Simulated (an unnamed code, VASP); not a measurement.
## Two plane-wave programs on Ta

```xyz
5
Lattice="2.8620 0.0000 0.0000 -0.9540 2.6983 0.0000 0.0000 0.0000 25.3472" Properties=species:S:1:pos:R:3 pbc="T T T"
Ta    0.0000    0.0000    8.1118
Ta    0.9540    1.3492   10.3424
Ta    0.0000    0.0000   12.6736
Ta    0.9540    1.3492   15.0048
Ta    0.0000    0.0000   17.2354
```

Alike in both runs: functional r2SCAN; k mesh 12 × 12 × 1; occupations fermi-dirac, width 0.05 eV; no spin polarisation.

The unnamed code relaxed the structure, and its values are those at the end. VASP's run is a single point on that final structure, the one shown.

|  | VASP | unnamed code |
| --- | --- | --- |
| version | VASP 6.6.1 | unnamed code |
| potentials or method | VASP PAW PBE potentials, release 64 (Ta_pv) | PAW with the unnamed code's default frozen-core files, scalar-relativistic |
| plane-wave cutoff (eV) | 520 | 500 |
| valence electrons in the cell | 55 | 65 |

```tsv
	VASP	unnamed code	unnamed code less VASP
rms of the force components (eV/Å)	0.012	0.001	-0.0111
```

VASP's potentials were made for PBE, not for r2SCAN. VASP's potentials hold 55 valence electrons a cell and the unnamed code's 65, so a difference there can come from the potentials and not from the codes. The unnamed code's warnings: stress scf threshold loose.

Neither program's run includes spin-orbit coupling.

How long it took:

|  | unnamed code | VASP |
| --- | --- | --- |
| wall time | 82 s | not given |
| run on | 2 threads | 1 core |
| processor | Intel Xeon 6975P-C (Granite Rapids) | virtual AMD Turin |
| launch command | `dft run input.yaml --threads 2 --pin off --max-ram 4096MiB --backend cpu --events-out ev --progress --plain --runs-dir out` | `mpirun -np 1 vasp_std > vasp.out` |

Each time is that of a single run on a host shared with other jobs, which can slow it. The unnamed code's time covers its whole relaxation, of 6 steps. The unnamed code was a development build. These times show the scale of the cost.
